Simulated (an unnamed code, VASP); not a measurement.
## One calculation of WC, two programs

```
W C
1.0
     3.25871    0.00000    0.00000
    -1.62936    2.82213    0.00000
     0.00000    0.00000   10.73804
W C
4 4
Direct
  0.33333 0.66667 0.87500
  0.66667 0.33333 0.12500
  0.66667 0.33333 0.37500
  0.33333 0.66667 0.62500
  0.66667 0.33333 0.75000
  0.00000 0.00000 0.00000
  0.33333 0.66667 0.25000
  0.00000 0.00000 0.50000
```

Alike in both runs: task single point; functional PBE; k mesh 6 × 6 × 2; occupations gaussian, width 0.1 eV; no spin polarisation.

```csv
,VASP,unnamed code
version,VASP 6.6.1,unnamed code
potentials or method,"VASP PAW PBE potentials, release 64 (W_sv, C)","scalar-relativistic, plane waves, PAW"
plane-wave cutoff (eV),520,420
valence electrons in the cell,72,72
```

The unnamed code gave:

```
gap on the k mesh at the Fermi level (eV) : none
rms of the force components (eV/Å)        : 0.582
```

What did VASP give for the same quantities?

gap on the k mesh at the Fermi level (eV): none; rms of the force components (eV/Å): 0.587.

Atom by atom the forces differ by 0.004 eV/Å (rms over components). A gap of «none» marks a metal or a gap that the smearing closes.

The k mesh is coarse, so the values compare programs but aren't converged. Spin-orbit coupling is off throughout.

How long it took:

|  | VASP | unnamed code |
| --- | --- | --- |
| wall time | not given | 3.3 s |
| run on | 1 core | 1 thread |
| processor | AMD EPYC 7R13 (Zen 3) | Arm Neoverse V1 |
| launch command | `mpirun -np 1 vasp_std > vasp.out` | `dft run input.yaml --threads 1 --pin off --max-ram 2560MiB --backend cpu --events-out ev --progress --plain --runs-dir out` |

Each run was timed once on a shared host, so it is rough. A run may also have computed things that aren't shown. The unnamed code was a development build.
